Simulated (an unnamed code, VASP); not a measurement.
# ScSF in VASP and in the unnamed code

```
CELL_PARAMETERS angstrom
3.73650 0.00000 0.00000
-1.86825 3.23590 0.00000
0.00000 0.00000 4.32285
ATOMIC_POSITIONS crystal
Sc 0.66667 0.33333 0.87330
S 0.33333 0.66667 0.51727
F 0.00000 0.00000 0.00000
```

Alike in both runs: task single point; functional PBE; dispersion D3(BJ); k mesh 6 × 6 × 4; occupations gaussian, width 0.1 eV; no spin polarisation.

|  | VASP | unnamed code |
| --- | --- | --- |
| version | VASP 6.6.1 | unnamed code |
| potentials or method | VASP PAW PBE potentials, release 64 (Sc_sv, S, F), cutoff 520 eV | scalar-relativistic, plane waves, PAW |
| valence electrons in the cell | 24 | 24 |

|  | VASP | unnamed code | unnamed code less VASP |
| --- | --- | --- | --- |
| gap on the k mesh at the Fermi level (eV) | 1.97 | 1.97 | +0.003 |
| least direct gap on the mesh (eV) | 2.38 | 2.38 | +0.004 |
| pressure (GPa) | -8.6 | -8.7 | -0.15 |
| traceless stress, the component that is largest in VASP (GPa) | 0.80 | 0.96 | +0.161 |
| rms of the force components (eV/Å) | 0.283 | 0.287 | +0.0044 |

Atom by atom the forces differ by 0.009 eV/Å (rms over components).

How long it took:

|  | VASP | unnamed code |
| --- | --- | --- |
| wall time | not given | 1.6 s |
| run on | 1 core | 1 thread |
| processor | Intel Xeon 6975P-C (Granite Rapids) | Arm Neoverse V2 |
| launch command | `mpirun -np 1 vasp_std > vasp.out` | `dft run input.yaml --threads 1 --pin off --max-ram 2048MiB --backend cpu --events-out ev --progress --plain --runs-dir out` |

Each time is that of a single run on a shared host, so it is rough. A time includes anything else that the run computed. The unnamed code was a development build. These times show the scale of the cost.
